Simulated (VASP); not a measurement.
Wanted: the native input for a VASP 6.6.1 run.

```yaml
Task: single point
Functional: PBE
Potentials_or_basis: VASP PAW PBE potentials, release 64 (Ni_sv_GW, O_h)
Cutoff: 1340 eV
k_mesh: 10 × 10 × 10
Occupations: fermi-dirac, width 0.05 eV
Spin: collinear spin, ferromagnetic start
Starting_moments: "[1.0, 0.0] μB"
Dipole_correction: no
Further_INCAR_settings: ALGO = Normal; EDIFF = 1e-06; NBANDS = 23
```

The structure of NiO lies in POSCAR:

```
NiO
1.0
    0.0000000000      2.2986717382      2.2986717382
    2.2986717382      0.0000000000      2.2986717382
    2.2986717382      2.2986717382      0.0000000000
Ni O
1 1
Direct
    0.0000000000      0.0000000000      0.0000000000
    0.2500000000      0.2500000000      0.2500000000
```

The input as run:

INCAR

```
  ALGO = Normal
  EDIFF = 1E-6
  ENCUT = 1340
  GGA = PE
  GGA_COMPAT = F
  ISIF = 2
  ISMEAR = -1
  ISPIN = 2
  LASPH = T
  LCHARG = T
  LELF = T
  LMAXMIX = 4
  LORBIT = 11
  LREAL = F
  LVHAR = T
  LWAVE = F
  MAGMOM = 1 0
  NBANDS = 23
  NELM = 200
  PREC = Accurate
  SIGMA = 0.05
```

KPOINTS

```
k-points
0
Gamma
  10 10 10
```

Potentials or basis: VASP PAW PBE potentials, release 64 (Ni_sv_GW, O_h).

Command:

```bash
$ cat potpaw_PBE.64/Ni_sv_GW/POTCAR potpaw_PBE.64/O_h/POTCAR > POTCAR
$ mpirun -np 1 vasp_std > vasp.out
```

It gave:

```yaml
Pressure: -9.3 GPa
Band_gap_on_the_k_mesh: zero (filled and empty bands overlap)
Net_moment: 1.99 μB per cell
Site_moments: Ni +1.57; O +0.28 μB
Valence_electrons_inside_the_program's_atomic_spheres: Ni 16.14; O 3.32
```

Caveat: the cell stands under tension; a cell with one magnetic atom can't hold antiferromagnetic order, which such compounds often take; semilocal functionals often make such compounds metallic where correlation or magnetic order opens a gap, which also shifts bond lengths.

Run time: 6.6 min on 1 thread of Intel(R) Xeon(R) Platinum 8259CL CPU @ 2.50GHz (Skylake/Cascade Lake), on a shared host, peak memory 0.43 GiB.
